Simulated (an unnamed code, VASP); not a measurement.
**One calculation of TeAs2S2, two programs**

```
As S Te
1.0
     1.87385    1.08187    9.29642
    -1.87385    1.08187    9.29642
     0.00000   -2.16374    9.29642
As S Te
2 2 1
Direct
  0.40409 0.40409 0.40409
  0.59591 0.59591 0.59591
  0.21615 0.21615 0.21615
  0.78385 0.78385 0.78385
  0.00000 0.00000 0.00000
```

Change from the starting cell: epitaxial_xy strain -0.5%.

Alike in both runs: task single point; functional PBE; k mesh 8 × 8 × 8; occupations fermi-dirac, width 0.02 eV; no spin polarisation.

|  | VASP | unnamed code |
| --- | --- | --- |
| version | VASP 6.6.1 | unnamed code |
| potentials or method | VASP PAW PBE potentials, release 64 (As, S, Te) | plane waves, PAW |
| plane-wave cutoff (eV) | 520 | 420 |
| valence electrons in the cell | 28 | 58 |

```csv
,VASP,unnamed code,unnamed code less VASP
pressure (GPa),2.6,2.6,+0.01
"traceless stress, the component that is largest in VASP (GPa)",-0.36,-0.36,-0.003
rms of the force components (eV/Å),0.018,0.018,+0.0001
```

Atom by atom the forces differ by 0.002 eV/Å (rms over components). The functional is the same, so the differences come from potentials, cutoffs and numerics. VASP's potentials hold 28 valence electrons a cell and the unnamed code's 58, so a difference there can come from the potentials and not from the codes.

Neither program's run includes spin-orbit coupling.

Run times:

- unnamed code: 4.9 s of wall time on 4 threads of an Arm Neoverse V1, started by `dft run input.yaml --threads 4 --pin off --max-ram 4608MiB --backend cpu --events-out ev --progress --plain --runs-dir out`.

Each run was timed once on a host shared with other jobs, which can slow it. A time includes anything else that the run computed. The unnamed code was a development build.
